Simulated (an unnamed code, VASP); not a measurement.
# MoSe2 in VASP and in the unnamed code

```xyz
3
Lattice="3.1260 0.0000 0.0000 -1.5630 2.7072 0.0000 0.0000 0.0000 32.0000" Properties=species:S:1:pos:R:3 pbc="T T T"
Mo    0.0000    0.0000   16.0000
Se    0.0000    1.8048   17.6985
Se    1.5630    0.9024   14.3015
```

Alike in both runs: task single point; functional PBE; dispersion D3(BJ); k mesh 15 × 15 × 1; occupations gaussian, width 0.1 eV; no spin polarisation.

|  | VASP | unnamed code |
| --- | --- | --- |
| version | VASP 6.6.1 | unnamed code |
| potentials or method | VASP PAW PBE potentials, release 64 (Mo_sv, Se) | scalar-relativistic, plane waves, PAW |
| plane-wave cutoff (eV) | 400 | 420 |
| valence electrons in the cell | 26 | 46 |

VASP gave:

* gap on the k mesh at the Fermi level (eV): none
* rms of the force components (eV/Å): 0.689

Question: Which values does the unnamed code return?

Answer: gap on the k mesh at the Fermi level (eV): none; rms of the force components (eV/Å): 0.665.

Atom by atom the forces differ by 0.024 eV/Å (rms over components). A gap of «none» marks a metal or a gap that the smearing closes. VASP's potentials hold 26 valence electrons a cell and the unnamed code's 46, so a difference there can come from the potentials and not from the codes.

Cost of the runs:

|  | VASP | unnamed code |
| --- | --- | --- |
| wall time | not given | 4.8 s |
| run on | 1 core | 2 threads |
| processor | AMD EPYC 7R13 | Intel Xeon 6975P-C (Granite Rapids) |
| launch command | `mpirun -np 1 vasp_std > vasp.out` | `dft run input.yaml --threads 2 --pin off --max-ram 6144MiB --backend cpu --events-out ev --progress --plain --runs-dir out` |

Each time is that of a single run on a host shared with other jobs, which can slow it. A run may also have computed things that aren't shown. The unnamed code was a development build.
